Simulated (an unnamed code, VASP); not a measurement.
# Two plane-wave programs on Li3H2

The input INCAR:

```
SYSTEM = Li3H2
  PREC = Accurate
  ENCUT = 1230
  EDIFF = 1E-7
  ISMEAR = 0
  SIGMA = 0.2
  LREAL = .False.
  LASPH = .True.
  NELM = 120
  ALGO = Normal
  ISIF = 3
  LWAVE = .False.
  LCHARG = .False.
  GGA = PE
  IBRION = 2
  NSW = 36
  EDIFFG = -0.08
  GGA_COMPAT = .False.
  NELMIN = 4
```

The input KPOINTS:

```
regular mesh
0
Gamma
  6 6 2
  0 0 0
```

Contents of POSCAR:

```
Li3H2
1.0
    5.2967726500     -1.4530664600      0.0000000000
    5.2967726500      1.4530664600      0.0000000000
   -1.9766592300      0.0000000000      7.3913081200
Li H
6 4
Direct
    0.8686732600      0.8686732600      0.5021621300
    0.1313267400      0.1313267400      0.4978378700
    0.5972248900      0.5972248900      0.1738100600
    0.4027751100      0.4027751100      0.8261899400
    0.8554603500      0.8554603500      0.1371372300
    0.1445396500      0.1445396500      0.8628627700
    0.4658196000      0.4658196000      0.3561671900
    0.5341804000      0.5341804000      0.6438328100
    0.2563703100      0.2563703100      0.2762163800
    0.7436296900      0.7436296900      0.7237836200
```

Input for the unnamed code:

```yaml
crystal:
  lattice:
    - [5.29677265, -1.45306646, 0.0]
    - [5.29677265, 1.45306646, 0.0]
    - [-1.97665923, 0.0, 7.39130812]
  atoms:
    - { symbol: Li, position: [0.86867326, 0.86867326, 0.50216213] }
    - { symbol: Li, position: [0.13132674, 0.13132674, 0.49783787] }
    - { symbol: Li, position: [0.59722489, 0.59722489, 0.17381006] }
    - { symbol: Li, position: [0.40277511, 0.40277511, 0.82618994] }
    - { symbol: Li, position: [0.85546035, 0.85546035, 0.13713723] }
    - { symbol: Li, position: [0.14453965, 0.14453965, 0.86286277] }
    - { symbol: H, position: [0.4658196, 0.4658196, 0.35616719] }
    - { symbol: H, position: [0.5341804, 0.5341804, 0.64383281] }
    - { symbol: H, position: [0.25637031, 0.25637031, 0.27621638] }
    - { symbol: H, position: [0.74362969, 0.74362969, 0.72378362] }
basis:
  ecutwfc: 420
kpoints:
  mp_grid: { grid: [6, 6, 2] }
hamiltonian:
  xc: pbe
scf:
  occupations: { method: gaussian, width: 0.2 }
  lower_state_search: "off"
output:
  forces: true
  stress: true
  eigenvalues: true
relax:
  adjacent_minimum: "off"
  f_tol: 0.08
  max_steps: 16
  cell: { stress_tol: 0.8 }
```

Change from the starting cell: species swapped into the Ho3Ni2 type (C2/m, No. 12).

Alike in both runs: task relaxation of cell and atoms; functional PBE; k mesh 6 × 6 × 2; occupations gaussian, width 0.2 eV; no spin polarisation.

```csv
,VASP,unnamed code
version,VASP 6.6.1,unnamed code
potentials or method,"VASP PAW PBE potentials, release 64 (Li_sv, H_h)","scalar-relativistic, plane waves, PAW"
plane-wave cutoff (eV),1230,420
valence electrons in the cell,22,22
```

|  | VASP | unnamed code | unnamed code less VASP |
| --- | --- | --- | --- |
| gap on the k mesh at the Fermi level, each at its own relaxed structure (eV) | none | none | - |
| relaxed volume (Å³/atom) | 11.16 | 11.26 | +0.099 |
| relaxed length of the cell vector where the two differ most in proportion (Å) | 8.715 | 8.576 | -0.1396 |

A gap of «none» marks a metal or a gap that the smearing closes.

The k mesh is coarse, so the values compare programs but aren't converged.

Time and hardware:

|  | unnamed code | VASP |
| --- | --- | --- |
| wall time | 16 s | not given |
| run on | 1 thread | 1 core |
| processor | Intel Xeon 6975P-C (Granite Rapids) | Intel Xeon 6975P-C (Granite Rapids) |
| launch command | `dft run input.yaml --threads 1 --pin off --max-ram 2560MiB --backend cpu --events-out ev --progress --plain --runs-dir out` | `mpirun -np 1 vasp_std > vasp.out` |

Each run was timed once on a host shared with other jobs, which can slow it. The unnamed code's time covers its whole relaxation, of 9 steps. The unnamed code was a development build.
